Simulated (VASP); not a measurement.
# C in VASP: single point with PBEsol

Aim: the single point of C with PBEsol.

Program: VASP 6.6.1. These are calculated values, not measurements. Logs are shortened: lines on timing, memory, paths and dates and some standing lists are left out, and cuts for length are marked.

### Step 1. The cell of the first run

The cell holds a slab with vacuum, 2 atoms: a = 2.459 Å, b = 2.459 Å, c = 21.314 Å, α = 90.00°, β = 90.00°, γ = 120.00°.

### Step 2. Single point, PBEsol

File INCAR:

```
SYSTEM = C
PREC = Accurate
ENCUT = 520
EDIFF = 1E-6
ISMEAR = 0
SIGMA = 0.04
LREAL = .False.
LASPH = .True.
NELM = 120
ALGO = Normal
ISIF = 2
LWAVE = .False.
LCHARG = .False.
LDIPOL = .True.
IDIPOL = 3
DIPOL = 0.5 0.5 0.682
GGA = PS
NBANDS = 11
GGA_COMPAT = .False.
NELMDL = -8
```

File KPOINTS:

```
Automatic mesh
0
Gamma
  15 15 1
  0 0 0
```

File POSCAR:

```
C
1.0
    2.4586883881      0.0000000000      0.0000000000
   -1.2293441940      2.1292866041      0.0000000000
    0.0000000000      0.0000000000     21.3144643192
C
2
Direct
    0.3333333333      0.6666666667      0.6824557974
    1.0000000000      0.0000000000      0.6824820560
```

Potentials or basis: VASP PAW PBE potentials, release 64 (C).

Started as:

```
$ cat potpaw_PBE.64/C/POTCAR > POTCAR
$ mpirun -np 1 vasp_std > vasp.out
```

OUTCAR:

```text
SYSTEM = C
   PREC = Accurate
   ENCUT = 520
   EDIFF = 1E-6
   ISMEAR = 0
   LREAL = .False.
   LASPH = .True.
   NELM = 120
   ISIF = 2
   GGA = PS
   NELMDL = -8

 ion  position               nearest neighbor table
   1  0.333  0.667  0.682-   2 1.42   2 1.42   2 1.42
   2  0.000  0.000  0.682-   1 1.42   1 1.42   1 1.42

  LATTYP: Found a hexagonal cell.
 ALAT       =     2.4586883881
 C/A-ratio  =     8.6690385095

  Lattice vectors:

 A1 = (   2.4586883881,   0.0000000000,   0.0000000000)
 A2 = (  -1.2293441940,   2.1292866041,   0.0000000000)
 A3 = (   0.0000000000,   0.0000000000,  21.3144643192)

Analysis of symmetry for initial positions (statically):
=====================================================================
 Subroutine PRICEL returns:
 Original cell was already a primitive cell.

 Routine SETGRP: Setting up the symmetry group for a
 hexagonal supercell.

 Subroutine GETGRP returns: Found 12 space group operations
 (whereof  6 operations were pure point group operations)
 out of a pool of 24 trial point group operations.

The static configuration has the point symmetry C_3v.
 The point group associated with its full space group is D_3d.

Analysis of symmetry for dynamics (positions and initial velocities):
=====================================================================
 Subroutine PRICEL returns:
 Original cell was already a primitive cell.

 Routine SETGRP: Setting up the symmetry group for a
 hexagonal supercell.

 Subroutine GETGRP returns: Found 12 space group operations
 (whereof  6 operations were pure point group operations)
 out of a pool of 24 trial point group operations.

The dynamic configuration has the point symmetry C_3v.
 The point group associated with its full space group is D_3d.

 Subroutine INISYM returns: Found 12 space group operations
 (whereof  6 operations are pure point group operations),
 and found     1 'primitive' translations

----------------------------------------------------------------------------------------

                                     Primitive cell

  volume of cell :     111.5866

  direct lattice vectors                    reciprocal lattice vectors
     2.458688388  0.000000000  0.000000000     0.406720919  0.234820432  0.000000000
    -1.229344194  2.129286604  0.000000000     0.000000000  0.469640864  0.000000000
     0.000000000  0.000000000 21.314464319     0.000000000  0.000000000  0.046916497

  length of vectors
     2.458688388  2.458688388 21.314464319     0.469640864  0.469640864  0.046916497

  position of ions in fractional coordinates (direct lattice)
     0.333333333  0.666666667  0.682455797
     0.000000000  0.000000000  0.682482056

  ion indices of the primitive-cell ions
   primitive index   ion index
                 1           1
                 2           2

----------------------------------------------------------------------------------------

 KPOINTS: Automatic mesh

Automatic generation of k-mesh.
 Grid dimensions read from file:
 generate k-points for:   15   15    1

 Generating k-lattice:

  Cartesian coordinates                     Fractional coordinates (reciprocal lattice)
     0.027114728  0.015654695  0.000000000     0.066666667  0.000000000  0.000000000
     0.000000000  0.031309391  0.000000000     0.000000000  0.066666667  0.000000000
     0.000000000  0.000000000  0.046916497     0.000000000  0.000000000  1.000000000

  Length of vectors
     0.031309391  0.031309391  0.046916497

  Shift w.r.t. Gamma in fractional coordinates (k-lattice)
     0.000000000  0.000000000  0.000000000

 Subroutine IBZKPT returns following result:
 ===========================================

 Found     27 irreducible k-points:

 Following reciprocal coordinates:
            Coordinates               Weight
  0.000000  0.000000  0.000000      1.000000
  0.066667  0.000000  0.000000      6.000000
  0.133333  0.000000  0.000000      6.000000
  0.200000  0.000000  0.000000      6.000000
  0.266667  0.000000  0.000000      6.000000
  0.333333  0.000000  0.000000      6.000000
[... 16 lines left out ...]
  0.333333  0.200000  0.000000     12.000000
  0.400000  0.200000  0.000000      6.000000
 [... further k-points ...]
   k-points           NKPTS =     27   k-points in BZ     NKDIM =     27   number of bands    NBANDS=     11
   number of dos      NEDOS =    301   number of ions     NIONS =      2
   total plane-waves  NPLWV =  51840
   dimension x,y,z NGX =    18 NGY =   18 NGZ =  160
   dimension x,y,z NGXF=    36 NGYF=   36 NGZF=  320
   ions per type =               2
   NGX,Y,Z   is equivalent  to a cutoff of  12.17, 12.17, 12.48 a.u.
   NGXF,Y,Z  is equivalent  to a cutoff of  24.34, 24.34, 24.96 a.u.
 SYSTEM =  C
   PREC   = accura    normal or accurate (medium, high low for compatibility)
   ISTART =      0    job   : 0-new  1-cont  2-samecut
   ICHARG =      2    charge: 1-file 2-atom 10-const
   ISPIN  =      1    spin polarized calculation?
   LNONCOLLINEAR =      F non collinear calculations
   LSORBIT =      F    spin-orbit coupling
   LASPH  =      T    aspherical Exc in radial PAW
   ENCUT  =  520.0 eV  38.22 Ry    6.18 a.u.   4.57  4.57 39.63*2*pi/ulx,y,z
   NELM   =    120;   NELMIN=  2; NELMDL= -8     # of ELM steps
   EDIFF  = 0.1E-05   stopping-criterion for ELM
   LREAL  =      F    real-space projection
   EDIFFG = 0.1E-04   stopping-criterion for IOM
   NSW    =      0    number of steps for IOM
   IBRION =     -1    ionic relax: 0-MD 1-quasi-New 2-CG
   NFREE  =      0    steps in history (QN), initial steepest desc. (CG)
   ISIF   =      2    stress and relaxation
   ISYM   =      2    0-nonsym 1-usesym 2-fastsym
   POTIM  = 0.5000    time-step for ionic-motion
   TEBEG  =    0.0;   TEEND  =   0.0 temperature during run
   PSTRESS=    0.0 pullay stress
   NELECT =       8.0000    total number of electrons
   NUPDOWN=      -1.0000    fix difference up-down
   EMIN   =  10.00;   EMAX   =-10.00  energy-range for DOS
   EFERMI =   0.00;   METHOD = LEGACY
   ISMEAR =     0;   SIGMA  =   0.04  broadening in eV -4-tet -1-fermi 0-gaus
   EFERMI_NEDOS =   21; number of points for ismear=-14 and -15
   IALGO  =     38    algorithm
   IMIX   =      4    mixing-type and parameters
     AMIX     =   0.40;   BMIX     =  1.00
     AMIX_MAG =   1.60;   BMIX_MAG =  1.00
  volume/ion in A,a.u.               =      55.79       376.51
  Fermi-wavevector in a.u.,A,eV,Ry     =   0.680092  1.285187  6.293031  0.462525
  Thomas-Fermi vector in A             =   1.758481
   LORBIT       =      0    0 simple, 1 ext, 2 COOP (PROOUT), +10 PAW based schemes
   GGA     = PS    functional components
   LHFCALC =     F    Hartree Fock is set to
   AEXX    =    0.0000 exact exchange contribution
   IVDW    =     0    specifies the selected vdW correction
   LEPSILON=     F    determine dielectric tensor
   LRPA    =     F    only Hartree local field effects (RPA)
 non-spin polarized calculation
 Gauss-broadening in eV      SIGMA  =   0.04
  energy-cutoff  :      520.00
  volume of cell :      111.59
 maximum number of plane-waves:      3054
   NGX =  9   NGY =  9   NGZ = 79

 dipolmoment           0.000000      0.000000      0.000010 electrons x Angstroem

 number of electron       7.9999998 magnetization

 dipolmoment           0.000000      0.000000     -0.000001 electrons x Angstroem

 Free energy of the ion-electron system (eV)
  ---------------------------------------------------
  ext. energy  EPLUGINS =         0.00000000
  ---------------------------------------------------
  free energy    TOTEN  =       -19.28063243 eV

  energy without entropy =      -19.28023123  energy(sigma->0) =      -19.28043183

 E-fermi :  -2.8868     XC(G=0):  -2.0560

 val. band max:       -2.8867694593   @ k =   0.3333   0.3333   0.0000
 cond. band min:      -2.8867694299   @ k =   0.3333   0.3333   0.0000
 fundamental gap:      0.0000000295
 Fermi energy:        -2.8867694445

 k-point     1 :       0.0000    0.0000    0.0000
  band No.  band energies     occupation
      1     -22.4424      2.00000
      2     -10.5956      2.00000
      3      -5.8896      2.00000
      4      -5.8896      2.00000
      5       0.4940      0.00000
      6       1.2919      0.00000
      7       1.4635      0.00000
      8       2.3151      0.00000
      9       2.7284      0.00000
     10       4.1759      0.00000
     11       4.6923      0.00000

 k-point     2 :       0.0667    0.0000    0.0000
  band No.  band energies     occupation
      1     -22.3368      2.00000
      2     -10.4689      2.00000
      3      -6.3152      2.00000
      4      -6.1157      2.00000
      5       0.6370      0.00000
      6       1.4373      0.00000
      7       1.6106      0.00000
      8       2.4610      0.00000
      9       2.8738      0.00000
     10       4.3205      0.00000
     11       4.8331      0.00000

 k-point     3 :       0.1333    0.0000    0.0000
  band No.  band energies     occupation
      1     -22.0206      2.00000
      2     -10.0909      2.00000
      3      -7.4469      2.00000
      4      -6.6878      2.00000
      5       1.0662      0.00000
      6       1.8732      0.00000
      7       2.0519      0.00000
      8       2.8985      0.00000
      9       3.3103      0.00000
     10       4.7533      0.00000
     11       5.2399      0.00000
[... 267 lines left out ...]
 k-point    23 :       0.3333    0.2000    0.0000
  band No.  band energies     occupation
      1     -17.4801      2.00000
      2     -14.5314      2.00000
      3     -11.6356      2.00000
      4      -5.0611      2.00000
      5      -0.8404      0.00000
      6       7.4053      0.00000
      7       7.9087      0.00000
      8       8.0803      0.00000
      9       8.6709      0.00000
     10       9.1210      0.00000
     11       9.8406      0.00000

 k-point    24 :       0.4000    0.2000    0.0000
  band No.  band energies     occupation
      1     -16.5198      2.00000
      2     -15.6037      2.00000
      3     -11.7672      2.00000
      4      -4.4013      2.00000
      5      -1.5901      0.00000
      6       8.0029      0.00000
      7       8.4214      0.00000
      8       9.1566      0.00000
      9       9.3680      0.00000
     10      10.4374      0.00000
     11      10.7182      0.00000

 [... further k-points ...]

------------------------ aborting loop because EDIFF is reached ----------------------------------------

 vacuum level on the upper side and lower side of the slab       (xc-potential included)        -0.169        -0.168

  FORCE on cell =-STRESS in cart. coord.  units (eV):
  Direction    XX          YY          ZZ          XY          YZ          ZX
  --------------------------------------------------------------------------------------
  -------------------------------------------------------------------------------------
  Total        0.1249241      0.1249241     -0.0101496      0.0000000      0.0000000      0.0000000
  in kB        1.7936790      1.7936790     -0.1457289      0.0000000      0.0000000      0.0000000
  external PRESSURE =       1.1472097 kB  Pullay stress =       0.0000000 kB

 VOLUME and BASIS-vectors are now :
 -----------------------------------------------------------------------------
  energy-cutoff  :      520.00
  volume of cell :      111.59
      direct lattice vectors                 reciprocal lattice vectors
     2.458688388  0.000000000  0.000000000     0.406720919  0.234820432  0.000000000
    -1.229344194  2.129286604  0.000000000     0.000000000  0.469640864  0.000000000
     0.000000000  0.000000000 21.314464319     0.000000000  0.000000000  0.046916497

 POSITION                                       TOTAL-FORCE (eV/Angst)
 -----------------------------------------------------------------------------------
     -0.00000      1.41952     14.54618         0.000000      0.000000      0.009464
      0.00000      0.00000     14.54674        -0.000000      0.000000     -0.009464
 -----------------------------------------------------------------------------------
    total drift:                               -0.000000     -0.000000     -0.000019

  FREE ENERGIE OF THE ION-ELECTRON SYSTEM (eV)
  ---------------------------------------------------
  free  energy   TOTEN  =       -19.2806324340 eV

  energy  without entropy=      -19.2802312325  energy(sigma->0) =      -19.28043183

 vacuum level on the upper side and lower side of the slab         1.227         1.227
```

Run time: 41 s. Hardware: 1 thread of Intel Xeon 8481C, shared host; peak memory 0.21 GiB.

What came out:

```
Free energy            : -19.2806 eV
Largest force          : 0.009 eV/Å
Band gap on the k mesh : zero (filled and empty bands touch)
```

Forces on the atoms (eV/Å):
```
C    0.000  0.000  0.009
C    0.000  0.000 -0.009
```

Caveat: the PAW data sets were made with another functional, which shifts forces and pressure a little.
